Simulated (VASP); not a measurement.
# AlIr (Pm-3m) in VASP: single point with LDA

Aim: the single point of AlIr with LDA.

Program: VASP 6.6.1. These are calculated values, not measurements. Logs are shortened: lines on timing, memory, paths and dates and some standing lists are left out, and cuts for length are marked.

## 1. The cell of the first run

The structure is cubic, space group Pm-3m (No. 221). Conventional cell: a = 2.953 Å, b = 2.953 Å, c = 2.953 Å, α = 90.00°, β = 90.00°, γ = 90.00°. Within 3.4 Å of Al (site symmetry m-3m) lie 8 Ir at 2.56 Å and 6 Al at 2.95 Å. Ir (site symmetry m-3m) has 8 Al at 2.56 Å and 6 Ir at 2.95 Å within 3.4 Å.

## 2. Single point, LDA

Input file INCAR:

```
SYSTEM = AlIr
PREC = Accurate
ENCUT = 560
EDIFF = 1E-6
ISMEAR = 0
SIGMA = 0.1
LREAL = .FALSE.
LASPH = .TRUE.
NELM = 120
ALGO = Normal
ISIF = 2
LWAVE = .FALSE.
LCHARG = .TRUE.
GGA = CA
LELF = .TRUE.
LVHAR = .TRUE.
NBANDS = 17
GGA_COMPAT = .FALSE.
```

Input file KPOINTS:

```
regular mesh
0
G
  9 9 9
  0 0 0
```

Input file POSCAR:

```
AlIr
1.0
    2.9534942456      0.0000000000      0.0000000000
    0.0000000000      2.9534942456      0.0000000000
    0.0000000000      0.0000000000      2.9534942456
Al Ir
1 1
Direct
    0.0000000000      0.0000000000      0.0000000000
    0.5000000000      0.5000000000      0.5000000000
```

Potentials or basis: VASP PAW LDA potentials, release 64 (Al, Ir_sv_GW).

The run is started by

```
$ cat potpaw_LDA.64/Al/POTCAR potpaw_LDA.64/Ir_sv_GW/POTCAR > POTCAR
$ mpirun -np 1 vasp_std > vasp.out
```

OUTCAR:

```text
SYSTEM = AlIr
   PREC = Accurate
   ENCUT = 560
   EDIFF = 1E-6
   ISMEAR = 0
   LREAL = .FALSE.
   LASPH = .TRUE.
   NELM = 120
   ISIF = 2
   GGA = CA

 ion  position               nearest neighbor table
   1  0.000  0.000  0.000-   2 2.56   2 2.56   2 2.56   2 2.56   2 2.56   2 2.56   2 2.56   2 2.56

   2  0.500  0.500  0.500-   1 2.56   1 2.56   1 2.56   1 2.56   1 2.56   1 2.56   1 2.56   1 2.56

  LATTYP: Found a simple cubic cell.
 ALAT       =     2.9534942456

  Lattice vectors:

 A1 = (   2.9534942456,   0.0000000000,   0.0000000000)
 A2 = (   0.0000000000,   2.9534942456,   0.0000000000)
 A3 = (   0.0000000000,   0.0000000000,   2.9534942456)

Analysis of symmetry for initial positions (statically):
=====================================================================
 Subroutine PRICEL returns:
 Original cell was already a primitive cell.

 Routine SETGRP: Setting up the symmetry group for a
 simple cubic supercell.

 Subroutine GETGRP returns: Found 48 space group operations
 (whereof 48 operations were pure point group operations)
 out of a pool of 48 trial point group operations.

The static configuration has the point symmetry O_h .

Analysis of symmetry for dynamics (positions and initial velocities):
=====================================================================
 Subroutine PRICEL returns:
 Original cell was already a primitive cell.

 Routine SETGRP: Setting up the symmetry group for a
 simple cubic supercell.

 Subroutine GETGRP returns: Found 48 space group operations
 (whereof 48 operations were pure point group operations)
 out of a pool of 48 trial point group operations.

The dynamic configuration has the point symmetry O_h .

 Subroutine INISYM returns: Found 48 space group operations
 (whereof 48 operations are pure point group operations),
 and found     1 'primitive' translations

----------------------------------------------------------------------------------------

                                     Primitive cell

  volume of cell :      25.7637

  direct lattice vectors                    reciprocal lattice vectors
     2.953494246  0.000000000  0.000000000     0.338582004  0.000000000  0.000000000
     0.000000000  2.953494246  0.000000000     0.000000000  0.338582004  0.000000000
     0.000000000  0.000000000  2.953494246     0.000000000  0.000000000  0.338582004

  length of vectors
     2.953494246  2.953494246  2.953494246     0.338582004  0.338582004  0.338582004

  position of ions in fractional coordinates (direct lattice)
     0.000000000  0.000000000  0.000000000
     0.500000000  0.500000000  0.500000000

  ion indices of the primitive-cell ions
   primitive index   ion index
                 1           1
                 2           2

----------------------------------------------------------------------------------------

 KPOINTS: regular mesh

Automatic generation of k-mesh.
 Grid dimensions read from file:
 generate k-points for:    9    9    9

 Generating k-lattice:

  Cartesian coordinates                     Fractional coordinates (reciprocal lattice)
     0.037620223  0.000000000  0.000000000     0.111111111  0.000000000  0.000000000
     0.000000000  0.037620223  0.000000000     0.000000000  0.111111111  0.000000000
     0.000000000  0.000000000  0.037620223     0.000000000  0.000000000  0.111111111

  Length of vectors
     0.037620223  0.037620223  0.037620223

  Shift w.r.t. Gamma in fractional coordinates (k-lattice)
     0.000000000  0.000000000  0.000000000

 Subroutine IBZKPT returns following result:
 ===========================================

 Found     35 irreducible k-points:

 Following reciprocal coordinates:
            Coordinates               Weight
  0.000000  0.000000  0.000000      1.000000
  0.111111  0.000000  0.000000      6.000000
  0.222222  0.000000  0.000000      6.000000
  0.333333  0.000000  0.000000      6.000000
  0.444444  0.000000  0.000000      6.000000
  0.111111  0.111111  0.000000     12.000000
[... 16 lines left out ...]
  0.333333  0.333333  0.111111     24.000000
  0.444444  0.333333  0.111111     48.000000
 [... further k-points ...]
   k-points           NKPTS =     35   k-points in BZ     NKDIM =     35   number of bands    NBANDS=     17
   number of dos      NEDOS =    301   number of ions     NIONS =      2
   total plane-waves  NPLWV =  13824
   dimension x,y,z NGX =    24 NGY =   24 NGZ =   24
   dimension x,y,z NGXF=    48 NGYF=   48 NGZF=   48
   ions per type =               1   1
   NGX,Y,Z   is equivalent  to a cutoff of  13.51, 13.51, 13.51 a.u.
   NGXF,Y,Z  is equivalent  to a cutoff of  27.02, 27.02, 27.02 a.u.
 SYSTEM =  AlIr
   PREC   = accura    normal or accurate (medium, high low for compatibility)
   ISTART =      0    job   : 0-new  1-cont  2-samecut
   ICHARG =      2    charge: 1-file 2-atom 10-const
   ISPIN  =      1    spin polarized calculation?
   LNONCOLLINEAR =      F non collinear calculations
   LSORBIT =      F    spin-orbit coupling
   LASPH  =      T    aspherical Exc in radial PAW
   ENCUT  =  560.0 eV  41.16 Ry    6.42 a.u.   5.70  5.70  5.70*2*pi/ulx,y,z
   NELM   =    120;   NELMIN=  2; NELMDL= -5     # of ELM steps
   EDIFF  = 0.1E-05   stopping-criterion for ELM
   LREAL  =      F    real-space projection
   EDIFFG = 0.1E-04   stopping-criterion for IOM
   NSW    =      0    number of steps for IOM
   IBRION =     -1    ionic relax: 0-MD 1-quasi-New 2-CG
   NFREE  =      0    steps in history (QN), initial steepest desc. (CG)
   ISIF   =      2    stress and relaxation
   ISYM   =      2    0-nonsym 1-usesym 2-fastsym
   POTIM  = 0.5000    time-step for ionic-motion
   TEBEG  =    0.0;   TEEND  =   0.0 temperature during run
   PSTRESS=    0.0 pullay stress
   NELECT =      20.0000    total number of electrons
   NUPDOWN=      -1.0000    fix difference up-down
   EMIN   =  10.00;   EMAX   =-10.00  energy-range for DOS
   EFERMI =   0.00;   METHOD = LEGACY
   ISMEAR =     0;   SIGMA  =   0.10  broadening in eV -4-tet -1-fermi 0-gaus
   EFERMI_NEDOS =   21; number of points for ismear=-14 and -15
   IALGO  =     38    algorithm
   IMIX   =      4    mixing-type and parameters
     AMIX     =   0.40;   BMIX     =  1.00
     AMIX_MAG =   1.60;   BMIX_MAG =  1.00
  volume/ion in A,a.u.               =      12.88        86.93
  Fermi-wavevector in a.u.,A,eV,Ry     =   1.504580  2.843244 30.800350  2.263762
  Thomas-Fermi vector in A             =   2.615541
   LORBIT       =      0    0 simple, 1 ext, 2 COOP (PROOUT), +10 PAW based schemes
   GGA     = CA    functional components
   LHFCALC =     F    Hartree Fock is set to
   AEXX    =    0.0000 exact exchange contribution
   IVDW    =     0    specifies the selected vdW correction
   LEPSILON=     F    determine dielectric tensor
   LRPA    =     F    only Hartree local field effects (RPA)
 non-spin polarized calculation
 Gauss-broadening in eV      SIGMA  =   0.10
  energy-cutoff  :      560.00
  volume of cell :       25.76
 maximum number of plane-waves:       792
 NGX is ok and might be reduce to    24

 number of electron      19.9999999 magnetization

 Free energy of the ion-electron system (eV)
  ---------------------------------------------------
  ext. energy  EPLUGINS =         0.00000000
  ---------------------------------------------------
  free energy    TOTEN  =       -17.00715966 eV

  energy without entropy =      -17.00484632  energy(sigma->0) =      -17.00600299

 E-fermi :  12.5838     XC(G=0): -13.3656

 val. band max:       12.5349715673   @ k =   0.4444   0.4444   0.0000
 cond. band min:      12.6857736561   @ k =   0.4444   0.4444   0.1111
 fundamental gap:      0.1508020888
 Fermi energy:        12.5837849697

 k-point     1 :       0.0000    0.0000    0.0000
  band No.  band energies     occupation
      1     -79.8517      2.00000
      2     -36.9043      2.00000
      3     -36.9043      2.00000
      4     -36.9043      2.00000
      5       0.0079      2.00000
      6       6.4254      2.00000
[... 9 lines left out ...]
     16      24.7197      0.00000
     17      30.7201      0.00000

 k-point     2 :       0.1111    0.0000    0.0000
  band No.  band energies     occupation
      1     -79.8512      2.00000
      2     -36.9269      2.00000
      3     -36.9026      2.00000
      4     -36.9026      2.00000
      5       0.2661      2.00000
      6       6.5103      2.00000
[... 9 lines left out ...]
     16      25.7560      0.00000
     17      30.2021      0.00000

 k-point     3 :       0.2222    0.0000    0.0000
  band No.  band energies     occupation
      1     -79.8495      2.00000
      2     -36.9832      2.00000
      3     -36.8983      2.00000
      4     -36.8983      2.00000
      5       1.0060      2.00000
      6       6.6885      2.00000
[... 9 lines left out ...]
     16      28.5399      0.00000
     17      28.5570      0.00000

 k-point     4 :       0.3333    0.0000    0.0000
  band No.  band energies     occupation
      1     -79.8476      2.00000
      2     -37.0466      2.00000
      3     -36.8936      2.00000
      4     -36.8936      2.00000
      5       2.1234      2.00000
      6       6.3958      2.00000
[... 9 lines left out ...]
     16      26.5868      0.00000
     17      26.5868      0.00000
[... 343 lines left out ...]
      1     -79.8419      2.00000
      2     -37.0761      2.00000
      3     -36.9635      2.00000
      4     -36.9047      2.00000
      5       4.3273      2.00000
      6       5.5074      2.00000
[... 9 lines left out ...]
     16      25.0989      0.00000
     17      27.4851      0.00000

 k-point    23 :       0.3333    0.3333    0.1111
  band No.  band energies     occupation
      1     -79.8410      2.00000
      2     -37.0302      2.00000
      3     -37.0276      2.00000
      4     -36.9029      2.00000
      5       3.9159      2.00000
      6       6.2543      2.00000
[... 9 lines left out ...]
     16      25.8753      0.00000
     17      25.9256      0.00000

 k-point    24 :       0.4444    0.3333    0.1111
  band No.  band energies     occupation
      1     -79.8396      2.00000
      2     -37.0689      2.00000
      3     -37.0246      2.00000
      4     -36.8993      2.00000
      5       4.4606      2.00000
      6       6.0570      2.00000
[... 9 lines left out ...]
     16      24.6963      0.00000
     17      27.5951      0.00000

 [... further k-points ...]

------------------------ aborting loop because EDIFF is reached ----------------------------------------

  FORCE on cell =-STRESS in cart. coord.  units (eV):
  Direction    XX          YY          ZZ          XY          YZ          ZX
  --------------------------------------------------------------------------------------
  -------------------------------------------------------------------------------------
  Total        0.6405405      0.6405405      0.6405405      0.0000000      0.0000000     -0.0000000
  in kB       39.8335313     39.8335313     39.8335313      0.0000000      0.0000000     -0.0000000
  external PRESSURE =      39.8335313 kB  Pullay stress =       0.0000000 kB

 VOLUME and BASIS-vectors are now :
 -----------------------------------------------------------------------------
  energy-cutoff  :      560.00
  volume of cell :       25.76
      direct lattice vectors                 reciprocal lattice vectors
     2.953494246  0.000000000  0.000000000     0.338582004  0.000000000  0.000000000
     0.000000000  2.953494246  0.000000000     0.000000000  0.338582004  0.000000000
     0.000000000  0.000000000  2.953494246     0.000000000  0.000000000  0.338582004

 POSITION                                       TOTAL-FORCE (eV/Angst)
 -----------------------------------------------------------------------------------
      0.00000      0.00000      0.00000         0.000000      0.000000      0.000000
      1.47675      1.47675      1.47675         0.000000      0.000000      0.000000
 -----------------------------------------------------------------------------------
    total drift:                                0.000000     -0.000000     -0.000000

  FREE ENERGIE OF THE ION-ELECTRON SYSTEM (eV)
  ---------------------------------------------------
  free  energy   TOTEN  =       -17.0071596584 eV

  energy  without entropy=      -17.0048463181  energy(sigma->0) =      -17.00600299
```

Run time: 9.1 s. Hardware: 1 thread of Intel Xeon Platinum 8259CL at 2.50GHz (Skylake/Cascade Lake), shared host; peak memory 0.14 GiB.

What came out:

* Free energy: -17.0072 eV
* Pressure: 4.0 GPa
* Band gap on the k mesh: zero (bands 10 and 11 overlap by 0.86 eV)

Caveat: the cell stands under pressure; spin-orbit coupling is left out, which moves the levels of the heavy elements.

The gap in the log of VASP goes by the Fermi energy; the results here count the filled bands.